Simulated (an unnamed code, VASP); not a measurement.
**Ni: VASP beside the unnamed code**

File INCAR:

```
PREC = Accurate
ENCUT = 600
EDIFF = 1E-6
ISMEAR = 0
SIGMA = 0.15
LREAL = False
LASPH = True
NELM = 200
ALGO = Normal
ISIF = 2
LWAVE = False
LCHARG = False
ISPIN = 2
MAGMOM = 0.5
LORBIT = 11
LMAXMIX = 4
GGA = PS
NBANDS = 15
GGA_COMPAT = False
```

File KPOINTS:

```
regular mesh
0
Gamma
  24 24 24
```

Contents of POSCAR:

```
Ni
1.0
   -1.2730182324      1.2730182324      1.3837154700
    1.2730182324     -1.2730182324      1.3837154700
    1.2730182324      1.2730182324     -1.3837154700
Ni
1
Direct
    0.0000000000      0.0000000000      0.0000000000
```

Input for the unnamed code:

```yaml
crystal:
  lattice:
    - [-1.2730182324, 1.2730182324, 1.38371547]
    - [1.2730182324, -1.2730182324, 1.38371547]
    - [1.2730182324, 1.2730182324, -1.38371547]
  atoms:
    - { symbol: Ni, position: [0.0, 0.0, 0.0], spin: 0.5 }
basis:
  ecutwfc: 420
kpoints:
  mp_grid: { grid: [24, 24, 24] }
hamiltonian:
  xc: pbesol
scf:
  occupations: { method: gaussian, width: 0.15 }
output:
  forces: true
  stress: true
  eigenvalues: true
  populations: true
magnetization:
  spin_polarized: true
```

Change from the starting cell: strain -0.080 along x and y, +0.000 along z, atoms carried along.

Alike in both runs: task single point; functional PBEsol; k mesh 24 × 24 × 24; occupations gaussian, width 0.15 eV; collinear spin.

|  | VASP | unnamed code |
| --- | --- | --- |
| version | VASP 6.6.1 | unnamed code |
| potentials or method | VASP PAW PBE potentials, release 64 (Ni) | scalar-relativistic, plane waves, PAW |
| plane-wave cutoff (eV) | 600 | 420 |
| valence electrons in the cell | 10 | 18 |

|  | VASP | unnamed code | unnamed code less VASP |
| --- | --- | --- | --- |
| gap on the k mesh at the Fermi level (eV) | none | none | - |
| pressure (GPa) | 47.7 | 48.6 | +0.82 |
| traceless stress, the component that is largest in VASP (GPa) | 4.12 | 4.35 | +0.231 |
| net moment per atom (μB) | 0.24 | 0.25 | +0.010 |
| size of the moment on the site where the two differ most (μB) | 0.24 | 0.26 | +0.024 |

VASP's potentials were made for PBE, not for PBEsol. Site moments also hang on the region over which each program counts them. A gap of «none» marks a metal or a gap that the smearing closes. Both programs put the cell under a high pressure, so it lies far from rest at this level. The functional is the same, so the differences come from potentials, cutoffs and numerics. VASP's potentials hold 10 valence electrons a cell and the unnamed code's 18, so a difference there can come from the potentials and not from the codes.

Cost of the runs:

|  | VASP | unnamed code |
| --- | --- | --- |
| wall time | not given | 45 s |
| run on | 1 core | 1 thread |
| processor | virtual AMD Turin | Intel Xeon Platinum 8259CL (Skylake/Cascade Lake) |
| launch command | `mpirun -np 1 vasp_std > vasp.out` | `dft run input.yaml --threads 1 --pin off --max-ram 2560MiB --backend cpu --events-out ev --progress --plain --runs-dir out` |

Each time is that of a single run on a host shared with other jobs, which can slow it. A run may also have computed things that aren't shown. The unnamed code was a development build.
